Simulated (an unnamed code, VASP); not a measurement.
One calculation of Ca2C, two programs

File POSCAR:

```
Ca2C
1.0
    0.0000000000      3.1285803947      3.1285803947
    3.1285803947      0.0000000000      3.1285803947
    3.1285803947      3.1285803947      0.0000000000
C Ca
1 2
Direct
    0.0000000000      0.0000000000      0.0000000000
    0.2500000000      0.2500000000      0.2500000000
    0.7500000000      0.7500000000      0.7500000000
```

Contents of INCAR.step1:

```
  PREC = Accurate
  ENCUT = 520
  EDIFF = 1E-5
  ISMEAR = 0
  SIGMA = 0.01
  LREAL = F
  LASPH = T
  NELM = 60
  ALGO = Normal
  ISIF = 2
  LWAVE = T
  LCHARG = F
  NBANDS = 19
  GGA = PE
```

The input INCAR.step2:

```
  PREC = Accurate
  ENCUT = 520
  EDIFF = 1E-6
  ISMEAR = 0
  SIGMA = 0.01
  LREAL = F
  LASPH = T
  NELM = 60
  ALGO = Normal
  ISIF = 2
  LWAVE = F
  LCHARG = F
  GGA = PE
  LHFCALC = T
  AEXX = 0.5
  HFSCREEN = 0.5
  PRECFOCK = Normal
  NBANDS = 19
  ISTART = 1
```

KPOINTS

```
Automatic mesh
0
Gamma
  4 4 4
```

Input for the unnamed code:

```yaml
crystal:
  lattice:
    - [0.0, 3.1285803947, 3.1285803947]
    - [3.1285803947, 0.0, 3.1285803947]
    - [3.1285803947, 3.1285803947, 0.0]
  atoms:
    - { symbol: C, position: [0.0, 0.0, 0.0] }
    - { symbol: Ca, position: [0.25, 0.25, 0.25] }
    - { symbol: Ca, position: [0.75, 0.75, 0.75] }
kpoints:
  mp_grid: { grid: [4, 4, 4] }
hamiltonian:
  xc: { exchange: pbe, correlation: pbe, exx: { coeff: 0.5, omega: 0.5 } }
scf:
  occupations: { method: fixed }
  n_extra_bands: 4
output:
  forces: true
  stress: true
  eigenvalues: true
```

Alike in both runs: task single point; functional PBE-based screened hybrid with a share of 0.5 of exact exchange and HFSCREEN = 0.5; k mesh 4 × 4 × 4; no spin polarisation.

```csv
,VASP,unnamed code
version,VASP 6.6.1,unnamed code
potentials or method,"VASP PAW PBE potentials, release 64 (C, Ca_sv)",plane waves
plane-wave cutoff (eV),520,420
occupations,"gaussian, width 0.01 eV",fixed
valence electrons in the cell,24,24
```

```csv
,VASP,unnamed code,unnamed code less VASP
gap on the k mesh at the Fermi level (eV),0.73,0.74,+0.006
pressure (GPa),0.7,0.4,-0.27
```

VASP's potentials were made for PBE, not for PBE-based screened hybrid. The unnamed code's warnings: stress exchange threshold loose, stress scf threshold loose.

The k mesh is coarse, so the values compare programs but aren't converged.

Time and hardware:

|  | unnamed code | VASP |
| --- | --- | --- |
| wall time | 4.3 s | not given |
| run on | 4 threads | 1 core |
| processor | not recorded | Intel Xeon Platinum 8259CL (Skylake/Cascade Lake) |
| launch command | `dft run input.yaml --threads 4 --pin off --max-ram 3686MiB --backend cpu --events-out ev --progress --plain --runs-dir out` | `mpirun -np 1 vasp_std > vasp.out` |

Each time is that of a single run on a host shared with other jobs, which can slow it. A run may also have computed things that aren't shown. The unnamed code was a development build.
